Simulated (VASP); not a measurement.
# Co (P6_3/mmc) in VASP: single point with PBE

Aim: the single point of Co with PBE.

Program: VASP 6.6.1. These are calculated values, not measurements. Logs are shortened: lines on timing, memory, paths and dates and some standing lists are left out, and cuts for length are marked.

## Step 1: The cell of the first run

Symmetry: P6_3/mmc, No. 194, hexagonal system. The conventional cell has a = 2.507 Å, b = 2.507 Å, c = 4.069 Å, α = 90.00°, β = 90.00°, γ = 120.00°. Within 3.3 Å of Co (site symmetry -6m2) lie 12 Co at 2.50 to 2.51 Å.

## Step 2: Single point, PBE, non-collinear spin, typed start

Contents of INCAR:

```
ALGO = Normal
EDIFF = 1E-6
ENCUT = 600
GGA = PE
GGA_COMPAT = F
ISIF = 2
ISMEAR = 0
LASPH = T
LCHARG = F
LMAXMIX = 4
LNONCOLLINEAR = T
LORBIT = 11
LREAL = F
LWAVE = F
MAGMOM = 0 0 1.8 0 0 -1.8
NBANDS = 30
NELM = 200
PREC = Accurate
SIGMA = 0.1
```

Contents of KPOINTS:

```
k-points
0
Gamma
  4 4 2
```

Contents of POSCAR:

```
Co
1.0
    2.5070000000      0.0000000000      0.0000000000
   -1.2535000000      2.1711256870      0.0000000000
    0.0000000000      0.0000000000      4.0690000000
Co
2
Direct
    0.3333333330      0.6666666670      0.2500000000
    0.6666666670      0.3333333330      0.7500000000
```

Potentials or basis: VASP PAW PBE potentials, release 64 (Co).

Command:

```bash
$ cat potpaw_PBE.64/Co/POTCAR > POTCAR
$ mpirun -np 1 vasp_ncl > vasp.out
```

OUTCAR:

```text
EDIFF = 1E-6
   ENCUT = 600
   GGA = PE
   ISIF = 2
   ISMEAR = 0
   LASPH = T
   LNONCOLLINEAR = T
   LORBIT = 11
   LREAL = F
   NELM = 200
   PREC = Accurate

 ion  position               nearest neighbor table
   1  0.333  0.667  0.250-   2 2.50   2 2.50   2 2.50   2 2.50   2 2.50   2 2.50
   2  0.667  0.333  0.750-   1 2.50   1 2.50   1 2.50   1 2.50   1 2.50   1 2.50

  LATTYP: Found a hexagonal cell.
 ALAT       =     2.5070000000
 C/A-ratio  =     1.6230554448

  Lattice vectors:

 A1 = (   2.5070000000,   0.0000000000,   0.0000000000)
 A2 = (  -1.2535000000,   2.1711256870,   0.0000000000)
 A3 = (   0.0000000000,   0.0000000000,   4.0690000000)

Analysis of symmetry for initial positions (statically):
=====================================================================
 Subroutine PRICEL returns:
 Original cell was already a primitive cell.

 Routine SETGRP: Setting up the symmetry group for a
 hexagonal supercell.

 Subroutine GETGRP returns: Found 24 space group operations
 (whereof 12 operations were pure point group operations)
 out of a pool of 24 trial point group operations.

The static configuration has the point symmetry D_3d.
 The point group associated with its full space group is D_6h.

Analysis of symmetry for dynamics (positions and initial velocities):
=====================================================================
 Subroutine PRICEL returns:
 Original cell was already a primitive cell.

 Routine SETGRP: Setting up the symmetry group for a
 hexagonal supercell.

 Subroutine GETGRP returns: Found 24 space group operations
 (whereof 12 operations were pure point group operations)
 out of a pool of 24 trial point group operations.

The dynamic configuration has the point symmetry D_3d.
 The point group associated with its full space group is D_6h.

Analysis of structural, dynamic, and magnetic symmetry:
=====================================================================
 Subroutine PRICEL returns:
 Original cell was already a primitive cell.

 Routine SETGRP: Setting up the symmetry group for a
 hexagonal supercell.

 Subroutine GETGRP returns: Found 12 space group operations
 (whereof  6 operations were pure point group operations)
 out of a pool of 24 trial point group operations.

The overall configuration has the point symmetry D_3 .
 The point group associated with its full space group is D_3h.

 Subroutine INISYM returns: Found 12 space group operations
 (whereof  6 operations are pure point group operations),
 and found     1 'primitive' translations

----------------------------------------------------------------------------------------

                                     Primitive cell

  volume of cell :      22.1476

  direct lattice vectors                    reciprocal lattice vectors
     2.507000000  0.000000000  0.000000000     0.398883127  0.230295281  0.000000000
    -1.253500000  2.171125687  0.000000000     0.000000000  0.460590562  0.000000000
     0.000000000  0.000000000  4.069000000     0.000000000  0.000000000  0.245760629

  length of vectors
     2.507000000  2.507000000  4.069000000     0.460590562  0.460590562  0.245760629

  position of ions in fractional coordinates (direct lattice)
     0.333333333  0.666666667  0.250000000
     0.666666667  0.333333333  0.750000000

  ion indices of the primitive-cell ions
   primitive index   ion index
                 1           1
                 2           2

----------------------------------------------------------------------------------------

 KPOINTS: k-points

Automatic generation of k-mesh.
 Grid dimensions read from file:
 generate k-points for:    4    4    2

 Generating k-lattice:

  Cartesian coordinates                     Fractional coordinates (reciprocal lattice)
     0.099720782  0.057573820  0.000000000     0.250000000  0.000000000  0.000000000
     0.000000000  0.115147640  0.000000000     0.000000000  0.250000000  0.000000000
     0.000000000  0.000000000  0.122880315     0.000000000  0.000000000  0.500000000

  Length of vectors
     0.115147640  0.115147640  0.122880315

  Shift w.r.t. Gamma in fractional coordinates (k-lattice)
     0.000000000  0.000000000  0.000000000

 Subroutine IBZKPT returns following result:
 ===========================================

 Found     10 irreducible k-points:

 Following reciprocal coordinates:
            Coordinates               Weight
  0.000000  0.000000  0.000000      1.000000
  0.250000  0.000000  0.000000      6.000000
  0.500000  0.000000  0.000000      3.000000
  0.250000  0.250000  0.000000      3.000000
 -0.250000 -0.250000  0.000000      3.000000
  0.000000  0.000000  0.500000      1.000000
  0.250000  0.000000  0.500000      6.000000
  0.500000  0.000000  0.500000      3.000000
  0.250000  0.250000  0.500000      3.000000
 -0.250000 -0.250000  0.500000      3.000000
   k-points           NKPTS =     10   k-points in BZ     NKDIM =     10   number of bands    NBANDS=     30
   number of dos      NEDOS =    301   number of ions     NIONS =      2
   total plane-waves  NPLWV =  14400
   dimension x,y,z NGX =    20 NGY =   20 NGZ =   36
   dimension x,y,z NGXF=    40 NGYF=   40 NGZF=   72
   ions per type =               2
   NGX,Y,Z   is equivalent  to a cutoff of  13.26, 13.26, 14.71 a.u.
   NGXF,Y,Z  is equivalent  to a cutoff of  26.53, 26.53, 29.42 a.u.
 SYSTEM =  unknown system
   PREC   = accura    normal or accurate (medium, high low for compatibility)
   ISTART =      0    job   : 0-new  1-cont  2-samecut
   ICHARG =      2    charge: 1-file 2-atom 10-const
   ISPIN  =      1    spin polarized calculation?
   LNONCOLLINEAR =      T non collinear calculations
   LSORBIT =      F    spin-orbit coupling
   LASPH  =      T    aspherical Exc in radial PAW
   ENCUT  =  600.0 eV  44.10 Ry    6.64 a.u.   5.01  5.01  8.13*2*pi/ulx,y,z
   NELM   =    200;   NELMIN=  2; NELMDL= -5     # of ELM steps
   EDIFF  = 0.1E-05   stopping-criterion for ELM
   LREAL  =      F    real-space projection
   EDIFFG = 0.1E-04   stopping-criterion for IOM
   NSW    =      0    number of steps for IOM
   IBRION =     -1    ionic relax: 0-MD 1-quasi-New 2-CG
   NFREE  =      0    steps in history (QN), initial steepest desc. (CG)
   ISIF   =      2    stress and relaxation
   ISYM   =      2    0-nonsym 1-usesym 2-fastsym
   POTIM  = 0.5000    time-step for ionic-motion
   TEBEG  =    0.0;   TEEND  =   0.0 temperature during run
   PSTRESS=    0.0 pullay stress
   NELECT =      18.0000    total number of electrons
   NUPDOWN=      -1.0000    fix difference up-down
   EMIN   =  10.00;   EMAX   =-10.00  energy-range for DOS
   EFERMI =   0.00;   METHOD = LEGACY
   ISMEAR =     0;   SIGMA  =   0.10  broadening in eV -4-tet -1-fermi 0-gaus
   EFERMI_NEDOS =   21; number of points for ismear=-14 and -15
   IALGO  =     38    algorithm
   IMIX   =      4    mixing-type and parameters
     AMIX     =   0.40;   BMIX     =  1.00
     AMIX_MAG =   1.60;   BMIX_MAG =  1.00
  volume/ion in A,a.u.               =      11.07        74.73
  Fermi-wavevector in a.u.,A,eV,Ry     =   1.527765  2.887058 31.756911  2.334067
  Thomas-Fermi vector in A             =   2.635617
   LORBIT       =     11    0 simple, 1 ext, 2 COOP (PROOUT), +10 PAW based schemes
   GGA     = PE    functional components
   LHFCALC =     F    Hartree Fock is set to
   AEXX    =    0.0000 exact exchange contribution
   IVDW    =     0    specifies the selected vdW correction
   LEPSILON=     F    determine dielectric tensor
   LRPA    =     F    only Hartree local field effects (RPA)
 Gauss-broadening in eV      SIGMA  =   0.10
  energy-cutoff  :      600.00
  volume of cell :       22.15
 maximum number of plane-waves:      1498
   NGX =  9   NGY =  9   NGZ = 17

 number of electron      17.9999999 magnetization      -0.0000000     -0.0000000      0.0000000

 number of electron      17.9999999 magnetization       0.0000000      0.0000000      0.0000000

 number of electron      17.9999999 magnetization      -0.0000000      0.0000000      0.0000000

 number of electron      17.9999999 magnetization      -0.0000000     -0.0000000     -0.0000000

 Free energy of the ion-electron system (eV)
  ---------------------------------------------------
  ext. energy  EPLUGINS =         0.00000000
  ---------------------------------------------------
  free energy    TOTEN  =       -13.71027849 eV

  energy without entropy =      -13.68615242  energy(sigma->0) =      -13.69821545

 E-fermi :   9.9914     XC(G=0): -13.2979

 val. band max:        9.9514699958   @ k =   0.0000   0.0000   0.0000
 cond. band min:      10.0078131777   @ k =  -0.2500  -0.2500   0.0000
 fundamental gap:      0.0563431819
 Fermi energy:         9.9914471112

 k-point     1 :       0.0000    0.0000    0.0000
  band No.  band energies     occupation
      1       1.1665      1.00000
      2       1.1665      1.00000
      3       5.3707      1.00000
      4       5.3707      1.00000
      5       8.0980      1.00000
      6       8.0980      1.00000
[... 319 lines left out ...]
     29      21.4936      0.00000
     30      21.4936      0.00000

------------------------ aborting loop because EDIFF is reached ----------------------------------------

  FORCE on cell =-STRESS in cart. coord.  units (eV):
  Direction    XX          YY          ZZ          XY          YZ          ZX
  --------------------------------------------------------------------------------------
  -------------------------------------------------------------------------------------
  Total       -2.7543838     -2.7543838     -1.6473080      0.0000000      0.0000000      0.0000000
  in kB     -199.2544593   -199.2544592   -119.1676565      0.0000000      0.0000000      0.0000000
  external PRESSURE =    -172.5588583 kB  Pullay stress =       0.0000000 kB

 VOLUME and BASIS-vectors are now :
 -----------------------------------------------------------------------------
  energy-cutoff  :      600.00
  volume of cell :       22.15
      direct lattice vectors                 reciprocal lattice vectors
     2.507000000  0.000000000  0.000000000     0.398883127  0.230295281  0.000000000
    -1.253500000  2.171125687  0.000000000     0.000000000  0.460590562  0.000000000
     0.000000000  0.000000000  4.069000000     0.000000000  0.000000000  0.245760629

 POSITION                                       TOTAL-FORCE (eV/Angst)
 -----------------------------------------------------------------------------------
     -0.00000      1.44742      1.01725        -0.000000     -0.000000      0.000000
      1.25350      0.72371      3.05175         0.000000      0.000000      0.000000
 -----------------------------------------------------------------------------------
    total drift:                               -0.000000      0.000000      0.000000

  FREE ENERGIE OF THE ION-ELECTRON SYSTEM (eV)
  ---------------------------------------------------
  free  energy   TOTEN  =       -13.7102784944 eV

  energy  without entropy=      -13.6861524153  energy(sigma->0) =      -13.69821545

 total charge

# of ion       s       p       d       tot
------------------------------------------
    1        0.470   0.490   7.275   8.234
    2        0.470   0.490   7.275   8.234
--------------------------------------------------
tot          0.939   0.980  14.550  16.469

 magnetization (x)

# of ion       s       p       d       tot
------------------------------------------
    1        0.000  -0.000  -0.000  -0.000
    2        0.000  -0.000   0.000   0.000
--------------------------------------------------
tot          0.000  -0.000  -0.000  -0.000

 magnetization (y)

# of ion       s       p       d       tot
------------------------------------------
    1        0.000   0.000   0.000   0.000
    2        0.000   0.000   0.000   0.000
--------------------------------------------------
tot          0.000   0.000   0.000   0.000

 magnetization (z)

# of ion       s       p       d       tot
------------------------------------------
    1        0.000   0.000  -0.003  -0.003
    2       -0.000  -0.000   0.003   0.003
--------------------------------------------------
tot          0.000   0.000  -0.000  -0.000
```

Wall time 1.9 min (1 thread of Intel Xeon (Emerald Rapids), shared host); peak memory 0.21 GiB.

What came out:

```yaml
Free_energy: -13.7103 eV
Pressure: -17.3 GPa
Band_gap_on_the_k_mesh: zero (bands 18 and 19 overlap by 0.91 eV)
Net_moment: 0.00 μB per cell
Valence_electrons_inside_the_program's_atomic_spheres: Co 8.23
```

Moments on the atoms (μB; x, y, z):
```
Co  0.00 0.00 0.00
Co  0.00 0.00 0.00
```

Caveat: the k points lie up to 0.77 Å⁻¹ apart, too coarse for converged energies and pressures of a metal.

The gap in the log of VASP goes by the Fermi energy; the results here count the filled bands.